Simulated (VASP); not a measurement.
# KZn3P3 (a cell with a defect) in VASP: single point with PBE

Aim: the single point of KZn3P3 (a cell with a defect) with PBE.

Everything below comes from runs of VASP 6.6.1. Logs are shortened: lines on timing, memory, paths and dates and some standing lists are left out, and cuts for length are marked.

## (1) The cell of the first run

The cell holds a defect, 7 atoms: a = 4.023 Å, b = 4.084 Å, c = 11.575 Å, α = 100.18°, β = 89.30°, γ = 120.31°.

## (2) Single point, PBE

The input, POSCAR:

```
KZn3P3
1.0
    4.0226600000     -0.0286310000      0.0190990000
   -2.0361250000      3.5402410000      0.0000860000
    0.0703260000     -2.3192750000     11.3398760000
K Zn P
1 3 3
Direct
    0.4676710000      0.9820620000      0.4950650000
    0.6751880000      0.3878770000      0.0806770000
    0.1010240000      0.1582430000      0.2608890000
    0.9437940000      0.8749630000      0.7347000000
    0.2208140000      0.4781890000      0.7042170000
    0.7716980000      0.5037720000      0.3037600000
    0.9916080000      0.9790970000      0.0040060000
```

The input, INCAR.step1:

```
ALGO = Normal ; EDIFF = 1E-6
ENCUT = 400 ; GGA = PE
GGA_COMPAT = False ; ISIF = 2
ISMEAR = -1 ; LASPH = True
LCHARG = True ; LORBIT = 11
LREAL = False ; LWAVE = False
NBANDS = 39 ; NEDOS = 2001
NELM = 120 ; PREC = Accurate
SIGMA = 0.1
```

The input, KPOINTS.step1:

```
Automatic mesh
0
Gamma
  5 5 2
  0.5 0.5 0
```

The input, INCAR.step2:

```
ALGO = Normal ; EDIFF = 1E-6
ENCUT = 400 ; GGA = PE
GGA_COMPAT = False ; ICHARG = 11
ISIF = 2 ; ISMEAR = -5
LASPH = True ; LCHARG = False
LORBIT = 11 ; LREAL = False
LWAVE = False ; NBANDS = 39
NEDOS = 1001 ; NELM = 120
PREC = Accurate ; SIGMA = 0.1
```

The input, KPOINTS.step2:

```
k-points
0
Gamma
  8 8 3
```

Potentials or basis: VASP PAW PBE potentials, release 64 (K_sv, Zn, P).

Run with:

```bash
$ cat potpaw_PBE.64/K_sv/POTCAR potpaw_PBE.64/Zn/POTCAR potpaw_PBE.64/P/POTCAR > POTCAR
$ cp INCAR.step1 INCAR
$ cp KPOINTS.step1 KPOINTS
$ mpirun -np 1 vasp_std > vasp.out
$ cp INCAR.step2 INCAR
$ cp KPOINTS.step2 KPOINTS
$ mpirun -np 1 vasp_std > vasp.out
```

OUTCAR:

```text
EDIFF = 1E-6
   ENCUT = 400
   GGA = PE
   ICHARG = 11
   ISIF = 2
   ISMEAR = -5
   LASPH = True
   LORBIT = 11
   LREAL = False
   NELM = 120
   PREC = Accurate

 ion  position               nearest neighbor table
   1  0.468  0.982  0.495-   6 3.11   6 3.15   5 3.27   6 3.32   5 3.35   5 3.38   4 3.42
   2  0.675  0.388  0.081-   7 2.42   7 2.46   6 2.54   7 2.61   3 2.99
   3  0.101  0.158  0.261-   6 2.34   6 2.37   6 2.45   7 2.92   2 2.99
   4  0.944  0.875  0.735-   5 2.23   5 2.37   5 2.50   1 3.42
   5  0.221  0.478  0.704-   4 2.23   4 2.37   4 2.50   1 3.27   1 3.35   1 3.38
   6  0.772  0.504  0.304-   3 2.34   3 2.37   3 2.45   2 2.54   1 3.11   1 3.15   1 3.32
   7  0.992  0.979  0.004-   2 2.42   2 2.46   2 2.61   3 2.92

  LATTYP: Found a triclinic cell.
 ALAT       =     4.0346120213
 B/A-ratio  =     1.0122427525
 C/A-ratio  =     2.8764097614
 COS(alpha) =     0.0007195595
 COS(beta)  =     0.1813438217
 COS(gamma) =     0.5090076411

  Lattice vectors:

 A1 = (   1.9865350000,   3.5116100000,   0.0191850000)
 A2 = (  -2.0361250000,   3.5402410000,   0.0000860000)
 A3 = (   2.0568610000,   1.1923350000,  11.3590610000)

Analysis of symmetry for initial positions (statically):
=====================================================================
 Subroutine PRICEL returns:
 Original cell was already a primitive cell.

 Routine SETGRP: Setting up the symmetry group for a
 triclinic supercell.

 Subroutine GETGRP returns: Found  1 space group operations
 (whereof  1 operations were pure point group operations)
 out of a pool of  2 trial point group operations.

The static configuration has the point symmetry C_1 .

Analysis of symmetry for dynamics (positions and initial velocities):
=====================================================================
 Subroutine PRICEL returns:
 Original cell was already a primitive cell.

 Routine SETGRP: Setting up the symmetry group for a
 triclinic supercell.

 Subroutine GETGRP returns: Found  1 space group operations
 (whereof  1 operations were pure point group operations)
 out of a pool of  2 trial point group operations.

The dynamic configuration has the point symmetry C_1 .

 Subroutine INISYM returns: Found  1 space group operations
 (whereof  1 operations are pure point group operations),
 and found     1 'primitive' translations

----------------------------------------------------------------------------------------

                                     Primitive cell

[... 118 lines left out ...]
   EFERMI_NEDOS =   21; number of points for ismear=-14 and -15
   IALGO  =     38    algorithm
   IMIX   =      4    mixing-type and parameters
     AMIX     =   0.40;   BMIX     =  1.00
     AMIX_MAG =   1.60;   BMIX_MAG =  1.00
  volume/ion in A,a.u.               =      22.99       155.13
  Fermi-wavevector in a.u.,A,eV,Ry     =   1.178302  2.226668 18.890271  1.388396
  Thomas-Fermi vector in A             =   2.314633
   LORBIT       =     11    0 simple, 1 ext, 2 COOP (PROOUT), +10 PAW based schemes
   GGA     = PE    functional components
   LHFCALC =     F    Hartree Fock is set to
   AEXX    =    0.0000 exact exchange contribution
   IVDW    =     0    specifies the selected vdW correction
   LEPSILON=     F    determine dielectric tensor
   LRPA    =     F    only Hartree local field effects (RPA)
 non-spin polarized calculation
 Fermi weights with tetrahedron method with Bloechl corrections
  energy-cutoff  :      400.00
  volume of cell :      160.92
 maximum number of plane-waves:      2961
 NGX is ok and might be reduce to    28

 number of electron      60.0000015 magnetization

 Free energy of the ion-electron system (eV)
  ---------------------------------------------------
  ext. energy  EPLUGINS =         0.00000000
  ---------------------------------------------------
  free energy    TOTEN  =       -20.90092448 eV

  energy without entropy =      -20.90092448  energy(sigma->0) =      -20.90092448

 E-fermi :   1.6575     XC(G=0):  -9.0836

 val. band max:        1.7133596274   @ k =   0.0000   0.0000   0.0000
 cond. band min:       1.6480819679   @ k =  -0.3750  -0.0000   0.3333
 fundamental gap:     -0.0652776595
 Fermi energy:         1.6575441887

 k-point     1 :       0.0000    0.0000    0.0000
  band No.  band energies     occupation
      1     -28.1399      2.00000
      2     -11.7979      2.00000
      3     -11.5901      2.00000
      4     -11.5833      2.00000
      5      -9.0970      2.00000
      6      -8.4124      2.00000
[... 997 lines left out ...]
     38       8.0441      0.00000
     39       8.3004      0.00000

 [... further k-points ...]

------------------------ aborting loop because EDIFF is reached ----------------------------------------

  FORCE on cell =-STRESS in cart. coord.  units (eV):
  Direction    XX          YY          ZZ          XY          YZ          ZX
  --------------------------------------------------------------------------------------
  -------------------------------------------------------------------------------------
  Total       -1.8151485     -0.6317518     -2.7048726      0.1834866     -0.5577425      0.3109254
  in kB      -18.0724446     -6.2900081    -26.9309431      1.8268761     -5.5531387      3.0957145
  external PRESSURE =     -17.0977986 kB  Pullay stress =       0.0000000 kB

 VOLUME and BASIS-vectors are now :
 -----------------------------------------------------------------------------
  energy-cutoff  :      400.00
  volume of cell :      160.92
      direct lattice vectors                 reciprocal lattice vectors
     4.022660000 -0.028631000  0.019099000     0.249480988  0.143485171  0.027798943
    -2.036125000  3.540241000  0.000086000     0.001742349  0.283467328  0.057965021
     0.070326000 -2.319275000 11.339876000    -0.000420197 -0.000243812  0.088137126

 POSITION                                       TOTAL-FORCE (eV/Angst)
 -----------------------------------------------------------------------------------
     -0.08350      2.31515      5.62299         0.183197      0.025731      0.340169
      1.93196      1.16673      0.92780         0.185607     -0.170407     -0.359914
      0.10253     -0.04775      2.96039        -0.169290     -0.341083     -0.335485
      2.06670      1.36659      8.34951        -0.307652     -1.049746      0.663828
     -0.03587      0.05331      7.98999         0.236346      0.963069      0.138148
      2.09990      1.05688      3.45938         0.004565      0.382988     -0.771646
      1.99562      3.42856      0.06445        -0.132773      0.189448      0.324900
 -----------------------------------------------------------------------------------
    total drift:                                0.005794      0.000718      0.014413

  FREE ENERGIE OF THE ION-ELECTRON SYSTEM (eV)
  ---------------------------------------------------
  free  energy   TOTEN  =       -20.9009244847 eV

  energy  without entropy=      -20.9009244847  energy(sigma->0) =      -20.90092448

 total charge

# of ion       s       p       d       tot
------------------------------------------
    1        1.966   5.581   0.044   7.592
    2        0.564   0.423   9.732  10.719
    3        0.573   0.465   9.742  10.780
    4        0.597   0.466   9.732  10.795
    5        1.043   1.449   0.000   2.493
    6        1.036   1.469   0.000   2.505
    7        1.085   1.299   0.000   2.383
--------------------------------------------------
tot          6.864  11.152  29.250  47.267
```

Wall time 5.7 min (1 thread of Intel Xeon Platinum 8259CL at 2.50GHz (Skylake/Cascade Lake), shared host); peak memory 0.48 GiB.

Results:

* Valence electrons inside the program's atomic spheres: K 7.59; Zn 10.72, 10.78, 10.79; P 2.49, 2.50, 2.38

Caveat: the k points lie up to 0.36 Å⁻¹ apart; tetrahedron occupations give inexact forces and stress in metals.
